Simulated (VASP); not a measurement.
TlBr: relaxation of cell and atoms with PBEsol+D4

The system is TlBr.

```xyz
2
Lattice="3.9800 0.0000 0.0000 0.0000 3.9800 0.0000 0.0000 0.0000 3.9800" Properties=species:S:1:pos:R:3 pbc="T T T"
Tl    0.0000    0.0000    0.0000
Br    1.9900    1.9900    1.9900
```

```
Program                : VASP 6.6.1
Task                   : relaxation of cell and atoms
Functional             : PBEsol
Dispersion             : D4
Potentials or basis    : VASP PAW PBE potentials, release 64 (Tl_d, Br)
Cutoff                 : 500 eV
k mesh                 : 7 × 7 × 7
Occupations            : fermi-dirac, width 0.05 eV
Spin                   : no spin polarisation
Dipole correction      : no
Further INCAR settings : ALGO = Normal; EDIFF = 1e-07; IBRION = 2; EDIFFG = -0.02; NSW = 80; ISIF = 3
```

| Item | Value |
| --- | --- |
| Relaxed volume | 31.46 Å³/atom |
| Relaxed cell | a = 3.977 Å, b = 3.977 Å, c = 3.977 Å, α = 90.00°, β = 90.00°, γ = 90.00° |
| Space group after relaxing (to 0.1 Å) | Pm-3m (No. 221) |
| Energy gained by relaxing | 0.1 meV/atom |
| Ionic steps | 3 |
| Pressure after relaxing | 0.0 GPa |
| Band gap on the k mesh | 2.19 eV |
| Dispersion energy per atom | -0.192 eV |

The path:
```
step  energy change (eV)  largest force (eV/Å)  pressure (GPa)  volume (Å³)
   1              0.0000                0.0000           -0.37        63.04
   2              0.0026                0.0000            1.57        62.38
   3             -0.0002                0.0000           -0.03        62.92
```

Final structure:
```xyz
2
Lattice="3.9774 0.0000 0.0000 0.0000 3.9774 0.0000 0.0000 0.0000 3.9774" Properties=species:S:1:pos:R:3 pbc="T T T"
Tl    0.0000    0.0000    0.0000
Br    1.9887    1.9887    1.9887
```

Levels at points of the mesh, in eV from the valence-band top:
```
           k point  band 8  band 9  band 10  band 11  band 12  band 13
(0.00, 0.00, 0.00)   -1.15   -1.15    -1.15     7.04     7.04     7.35
```

Wall time 30 s on 1 thread of Intel(R) Xeon(R) Platinum 8259CL CPU @ 2.50GHz (Skylake/Cascade Lake), on a shared host, peak memory 0.18 GiB.

Caveat: the PAW data sets were made with another functional, which shifts forces and pressure a little; spin-orbit coupling is left out, which moves the levels of the heavy elements; an odd mesh through Γ misses points on the zone boundary, where band edges can lie.
